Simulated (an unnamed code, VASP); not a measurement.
# Two plane-wave programs on Te2Mo

```xyz
3
Lattice="3.5970 0.0000 0.0000 -1.7985 3.0842 0.0000 0.0000 0.0000 31.5342" Properties=species:S:1:pos:R:3 pbc="T T T"
Mo    0.0000    2.0534    9.0000
Te    1.7985    1.0294   10.7828
Te    1.7985    1.0294    7.2172
```

Change from the starting cell: uniaxial_x strain +1.0%.

Alike in both runs: task single point; functional PBE; k mesh 12 × 12 × 1; occupations fermi-dirac, width 0.02 eV; no spin polarisation.

|  | VASP | unnamed code |
| --- | --- | --- |
| version | VASP 6.6.1 | unnamed code |
| potentials or method | VASP PAW PBE potentials, release 64 (Mo_sv, Te) | plane waves, PAW |
| plane-wave cutoff (eV) | 520 | 420 |
| valence electrons in the cell | 26 | 46 |

The unnamed code gave:

```
gap on the k mesh at the Fermi level (eV) : 1.01
rms of the force components (eV/Å)        : 0.104
```

Q: Estimate VASP's values.

A: gap on the k mesh at the Fermi level (eV): 1.01; rms of the force components (eV/Å): 0.110.

Atom by atom the forces differ by 0.007 eV/Å (rms over components). VASP's potentials hold 26 valence electrons a cell and the unnamed code's 46, so a difference there can come from the potentials and not from the codes.

Spin-orbit coupling is off throughout.

Run times:

|  | VASP | unnamed code |
| --- | --- | --- |
| wall time | not given | 17 s |
| run on | 1 core | 2 threads |
| processor | Intel Xeon 6975P-C (Granite Rapids) | AMD EPYC 7R13 (Zen 3) |
| launch command | `mpirun -np 1 vasp_std > vasp.out` | `dft run input.yaml --threads 2 --pin off --max-ram 18432MiB --backend cpu --events-out ev --progress --plain --runs-dir out` |

Each time is that of a single run on a host shared with other jobs, which can slow it. A run may also have computed things that aren't shown. The unnamed code was a development build. These times show the scale of the cost.
